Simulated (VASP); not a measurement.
# MgO (I4/mmm) in VASP: single point with r2SCAN

Aim: the single point of MgO with r2SCAN.

Everything below comes from runs of VASP 6.6.1. Logs are shortened: lines on timing, memory, paths and dates and some standing lists are left out, and cuts for length are marked.

## Step 1: The cell of the first run

The structure is tetragonal, space group I4/mmm (No. 139). Conventional cell: a = 2.971 Å, b = 2.971 Å, c = 4.411 Å, α = 90.00°, β = 90.00°, γ = 90.00°. Mg (site symmetry 4/mmm) has 6 O at 2.10 to 2.21 Å within 2.8 Å. Within 2.8 Å of O (site symmetry 4/mmm) lie 6 Mg at 2.10 to 2.21 Å.

## Step 2: Single point, r2SCAN

File POSCAR:

```
MgO
1.0
    0.0000000000      2.1007060737      2.2057413773
    2.1007060737      0.0000000000      2.2057413773
    2.1007060737      2.1007060737      0.0000000000
Mg O
1 1
Direct
    0.0000000000      0.0000000000      0.0000000000
    0.5000000000      0.5000000000      0.5000000000
```

File INCAR.step1:

```
ALGO = Normal
EDIFF = 1E-5
ENCUT = 920
GGA = PE
GGA_COMPAT = False
ISMEAR = 0
LASPH = True
LCHARG = False
LREAL = False
LWAVE = True
NBANDS = 15
NELM = 120
PREC = Accurate
SIGMA = 0.05
```

File INCAR.step2:

```
ALGO = Normal
EDIFF = 1E-6
ENCUT = 920
GGA_COMPAT = False
ISIF = 2
ISMEAR = 0
ISTART = 1
LASPH = True
LCHARG = False
LMIXTAU = True
LREAL = False
LWAVE = False
METAGGA = R2SCAN
NBANDS = 15
NELM = 120
PREC = Accurate
SIGMA = 0.05
```

File KPOINTS:

```
k-points
0
Gamma
  10 10 10
```

Potentials or basis: VASP PAW PBE potentials, release 64 (Mg_sv, O).

On the command line:

```console
> cat potpaw_PBE.64/Mg_sv/POTCAR potpaw_PBE.64/O/POTCAR > POTCAR
> cp INCAR.step1 INCAR
> mpirun -np 1 vasp_std > vasp.out
> cp INCAR.step2 INCAR
> mpirun -np 1 vasp_std > vasp.out
```

OUTCAR:

```text
EDIFF = 1E-6
   ENCUT = 920
   ISIF = 2
   ISMEAR = 0
   ISTART = 1
   LASPH = True
   LREAL = False
   METAGGA = R2SCAN
   NELM = 120
   PREC = Accurate

 ion  position               nearest neighbor table
   1  0.000  0.000  0.000-   2 2.10   2 2.10   2 2.10   2 2.10
   2  0.500  0.500  0.500-   1 2.10   1 2.10   1 2.10   1 2.10

  LATTYP: Found a body centered tetragonal cell.
 ALAT       =     2.9708470200
 C/A-ratio  =     1.4849242404

  Lattice vectors:

 A1 = (  -2.1007060737,   0.0000000000,   2.2057413773)
 A2 = (   2.1007060737,   0.0000000000,   2.2057413773)
 A3 = (   0.0000000000,   2.1007060737,  -2.2057413773)

Analysis of symmetry for initial positions (statically):
=====================================================================
 Subroutine PRICEL returns:
 Original cell was already a primitive cell.

 Routine SETGRP: Setting up the symmetry group for a
 body centered tetragonal supercell.

 Subroutine GETGRP returns: Found 16 space group operations
 (whereof 16 operations were pure point group operations)
 out of a pool of 16 trial point group operations.

The static configuration has the point symmetry D_4h.

Analysis of symmetry for dynamics (positions and initial velocities):
=====================================================================
 Subroutine PRICEL returns:
 Original cell was already a primitive cell.

 Routine SETGRP: Setting up the symmetry group for a
 body centered tetragonal supercell.

 Subroutine GETGRP returns: Found 16 space group operations
 (whereof 16 operations were pure point group operations)
 out of a pool of 16 trial point group operations.

The dynamic configuration has the point symmetry D_4h.

 Subroutine INISYM returns: Found 16 space group operations
 (whereof 16 operations are pure point group operations),
 and found     1 'primitive' translations

----------------------------------------------------------------------------------------

                                     Primitive cell

  volume of cell :      19.4677

  direct lattice vectors                    reciprocal lattice vectors
     0.000000000  2.100706074  2.205741377    -0.238015211  0.238015211  0.226681154
     2.100706074  0.000000000  2.205741377     0.238015211 -0.238015211  0.226681154
     2.100706074  2.100706074  0.000000000     0.238015211  0.238015211 -0.226681154

  length of vectors
     3.046023807  3.046023807  2.970847020     0.405816248  0.405816248  0.405816248

  position of ions in fractional coordinates (direct lattice)
     0.000000000  0.000000000  0.000000000
     0.500000000  0.500000000  0.500000000

  ion indices of the primitive-cell ions
   primitive index   ion index
                 1           1
                 2           2

----------------------------------------------------------------------------------------

 KPOINTS: k-points

Automatic generation of k-mesh.
 Grid dimensions read from file:
 generate k-points for:   10   10   10

 Generating k-lattice:

  Cartesian coordinates                     Fractional coordinates (reciprocal lattice)
    -0.023801521  0.023801521  0.022668115     0.100000000  0.000000000  0.000000000
     0.023801521 -0.023801521  0.022668115     0.000000000  0.100000000  0.000000000
     0.023801521  0.023801521 -0.022668115     0.000000000  0.000000000  0.100000000

  Length of vectors
     0.040581625  0.040581625  0.040581625

  Shift w.r.t. Gamma in fractional coordinates (k-lattice)
     0.000000000  0.000000000  0.000000000

 Subroutine IBZKPT returns following result:
 ===========================================

 Found    102 irreducible k-points:

 Following reciprocal coordinates:
            Coordinates               Weight
  0.000000  0.000000  0.000000      1.000000
  0.100000 -0.000000  0.000000      8.000000
  0.200000 -0.000000  0.000000      8.000000
  0.300000 -0.000000  0.000000      8.000000
  0.400000  0.000000  0.000000      8.000000
  0.500000  0.000000  0.000000      4.000000
[... 16 lines left out ...]
  0.300000  0.300000  0.000000      2.000000
  0.400000  0.300000  0.000000      8.000000
 [... further k-points ...]
   k-points           NKPTS =    102   k-points in BZ     NKDIM =    102   number of bands    NBANDS=     15
   number of dos      NEDOS =    301   number of ions     NIONS =      2
   total plane-waves  NPLWV =  27000
   dimension x,y,z NGX =    30 NGY =   30 NGZ =   30
   dimension x,y,z NGXF=    60 NGYF=   60 NGZF=   60
   ions per type =               1   1
   NGX,Y,Z   is equivalent  to a cutoff of  16.37, 16.37, 16.79 a.u.
   NGXF,Y,Z  is equivalent  to a cutoff of  32.75, 32.75, 33.58 a.u.
 SYSTEM =  unknown system
   PREC   = accura    normal or accurate (medium, high low for compatibility)
   ISTART =      1    job   : 0-new  1-cont  2-samecut
   ICHARG =      0    charge: 1-file 2-atom 10-const
   ISPIN  =      1    spin polarized calculation?
   LNONCOLLINEAR =      F non collinear calculations
   LSORBIT =      F    spin-orbit coupling
   LASPH  =      T    aspherical Exc in radial PAW
   ENCUT  =  920.0 eV  67.62 Ry    8.22 a.u.   7.53  7.53  7.35*2*pi/ulx,y,z
   NELM   =    120;   NELMIN=  2; NELMDL=  0     # of ELM steps
   EDIFF  = 0.1E-05   stopping-criterion for ELM
   LREAL  =      F    real-space projection
[... 7 lines left out ...]
   TEBEG  =    0.0;   TEEND  =   0.0 temperature during run
   PSTRESS=    0.0 pullay stress
   NELECT =      16.0000    total number of electrons
   NUPDOWN=      -1.0000    fix difference up-down
   EMIN   =  10.00;   EMAX   =-10.00  energy-range for DOS
   EFERMI =   0.00;   METHOD = LEGACY
   ISMEAR =     0;   SIGMA  =   0.05  broadening in eV -4-tet -1-fermi 0-gaus
   EFERMI_NEDOS =   21; number of points for ismear=-14 and -15
   IALGO  =     38    algorithm
   IMIX   =      4    mixing-type and parameters
     AMIX     =   0.40;   BMIX     =  1.00
     AMIX_MAG =   1.60;   BMIX_MAG =  1.00
  volume/ion in A,a.u.               =       9.73        65.69
  Fermi-wavevector in a.u.,A,eV,Ry     =   1.533474  2.897846 31.994681  2.351543
  Thomas-Fermi vector in A             =   2.640536
   LORBIT       =      0    0 simple, 1 ext, 2 COOP (PROOUT), +10 PAW based schemes
   METAGGA = R2SCAN    functional components
   LHFCALC =     F    Hartree Fock is set to
   AEXX    =    0.0000 exact exchange contribution
   IVDW    =     0    specifies the selected vdW correction
   LEPSILON=     F    determine dielectric tensor
   LRPA    =     F    only Hartree local field effects (RPA)
 non-spin polarized calculation
 Gauss-broadening in eV      SIGMA  =   0.05
  energy-cutoff  :      920.00
  volume of cell :       19.47
 maximum number of plane-waves:      1267
   NGX = 15   NGY = 15   NGZ = 15

 number of electron      15.9999991 magnetization

 Free energy of the ion-electron system (eV)
  ---------------------------------------------------
  ext. energy  EPLUGINS =         0.00000000
  ---------------------------------------------------
  free energy    TOTEN  =       -16.12365854 eV

  energy without entropy =      -16.12365854  energy(sigma->0) =      -16.12365854

 E-fermi :   2.7970     XC(G=0): -11.8106

 val. band max:        2.2815178047   @ k =   0.0000   0.0000   0.0000
 cond. band min:       7.4452364135   @ k =   0.0000   0.0000   0.0000
 fundamental gap:      5.1637186088
 Fermi energy:         2.7970142779

 k-point     1 :       0.0000    0.0000    0.0000
  band No.  band energies     occupation
      1     -72.8946      2.00000
      2     -38.0072      2.00000
      3     -37.9728      2.00000
      4     -37.9728      2.00000
      5     -15.7685      2.00000
      6       2.1844      2.00000
      7       2.1844      2.00000
      8       2.2815      2.00000
      9       7.4452      0.00000
     10      18.5252      0.00000
     11      19.0357      0.00000
     12      19.0357      0.00000
     13      22.8553      0.00000
     14      23.8665      0.00000
     15      25.4316      0.00000

 k-point     2 :       0.1000   -0.0000    0.0000
  band No.  band energies     occupation
      1     -72.8939      2.00000
      2     -38.0100      2.00000
      3     -37.9780      2.00000
      4     -37.9732      2.00000
      5     -15.6694      2.00000
      6       1.5983      2.00000
      7       2.1285      2.00000
      8       2.1795      2.00000
      9       8.0585      0.00000
     10      17.6096      0.00000
     11      18.9189      0.00000
     12      19.2865      0.00000
     13      23.1885      0.00000
     14      24.4975      0.00000
     15      24.5829      0.00000

 k-point     3 :       0.2000   -0.0000    0.0000
  band No.  band energies     occupation
      1     -72.8922      2.00000
      2     -38.0196      2.00000
      3     -37.9890      2.00000
      4     -37.9743      2.00000
      5     -15.3991      2.00000
      6       0.3328      2.00000
      7       1.9860      2.00000
      8       1.9889      2.00000
      9       9.2713      0.00000
     10      16.0853      0.00000
     11      19.2821      0.00000
     12      19.8470      0.00000
     13      22.6766      0.00000
     14      23.6997      0.00000
     15      25.4283      0.00000

 k-point     4 :       0.3000   -0.0000    0.0000
  band No.  band energies     occupation
      1     -72.8901      2.00000
      2     -38.0364      2.00000
      3     -37.9976      2.00000
      4     -37.9756      2.00000
      5     -15.0391      2.00000
      6      -0.9382      2.00000
      7       1.7676      2.00000
      8       1.8169      2.00000
      9      10.2719      0.00000
     10      15.3465      0.00000
     11      19.2293      0.00000
     12      20.1205      0.00000
     13      23.3472      0.00000
     14      23.9222      0.00000
     15      24.8962      0.00000
[... 307 lines left out ...]
 k-point    22 :      -0.2000    0.2000    0.0000
  band No.  band energies     occupation
      1     -72.8892      2.00000
      2     -38.0235      2.00000
      3     -38.0218      2.00000
      4     -37.9745      2.00000
      5     -14.9108      2.00000
      6      -0.8800      2.00000
      7       0.9957      2.00000
      8       1.8133      2.00000
      9      11.2129      0.00000
     10      14.6742      0.00000
     11      18.1782      0.00000
     12      21.3386      0.00000
     13      21.8156      0.00000
     14      24.5233      0.00000
     15      27.2798      0.00000

 k-point    23 :       0.3000    0.3000    0.0000
  band No.  band energies     occupation
      1     -72.8894      2.00000
      2     -38.0458      2.00000
      3     -37.9860      2.00000
      4     -37.9860      2.00000
      5     -14.9367      2.00000
      6      -0.8076      2.00000
      7       1.3978      2.00000
      8       1.3978      2.00000
      9      11.6385      0.00000
     10      13.7609      0.00000
     11      16.9644      0.00000
     12      21.2987      0.00000
     13      21.2987      0.00000
     14      27.8419      0.00000
     15      29.7810      0.00000

 k-point    24 :       0.4000    0.3000    0.0000
  band No.  band energies     occupation
      1     -72.8882      2.00000
      2     -38.0530      2.00000
      3     -37.9921      2.00000
      4     -37.9879      2.00000
      5     -14.7229      2.00000
      6      -1.2258      2.00000
      7       1.0326      2.00000
      8       1.2709      2.00000
      9      12.4577      0.00000
     10      13.5040      0.00000
     11      16.2038      0.00000
     12      21.5941      0.00000
     13      21.7084      0.00000
     14      28.4567      0.00000
     15      29.4851      0.00000

 [... further k-points ...]

------------------------ aborting loop because EDIFF is reached ----------------------------------------

  FORCE on cell =-STRESS in cart. coord.  units (eV):
  Direction    XX          YY          ZZ          XY          YZ          ZX
  --------------------------------------------------------------------------------------
  -------------------------------------------------------------------------------------
  Total       -0.4119521     -0.4119521     -1.3136203      0.0000000      0.0000000     -0.0000000
  in kB      -33.9033094    -33.9033094   -108.1098510      0.0000000      0.0000000     -0.0000000
  external PRESSURE =     -58.6388233 kB  Pullay stress =       0.0000000 kB

 VOLUME and BASIS-vectors are now :
 -----------------------------------------------------------------------------
  energy-cutoff  :      920.00
  volume of cell :       19.47
      direct lattice vectors                 reciprocal lattice vectors
     0.000000000  2.100706074  2.205741377    -0.238015211  0.238015211  0.226681154
     2.100706074  0.000000000  2.205741377     0.238015211 -0.238015211  0.226681154
     2.100706074  2.100706074  0.000000000     0.238015211  0.238015211 -0.226681154

 POSITION                                       TOTAL-FORCE (eV/Angst)
 -----------------------------------------------------------------------------------
      0.00000      0.00000      0.00000         0.000000      0.000000      0.000000
      2.10071      2.10071      2.20574         0.000000      0.000000     -0.000000
 -----------------------------------------------------------------------------------
    total drift:                                0.000000      0.000000      0.000000

  FREE ENERGIE OF THE ION-ELECTRON SYSTEM (eV)
  ---------------------------------------------------
  free  energy   TOTEN  =       -16.1236585376 eV

  energy  without entropy=      -16.1236585376  energy(sigma->0) =      -16.12365854
```

It took 3.1 min on 1 thread of Intel Xeon Platinum 8488C (Sapphire Rapids), shared host; peak memory 0.21 GiB.

What came out:

```
Free energy            : -16.1237 eV
Pressure               : -5.9 GPa
Band gap on the k mesh : 5.16 eV
```

Caveat: the stress differs along the axes, from -11 to -3 GPa; the PAW data sets were made with another functional, which shifts forces and pressure a little.
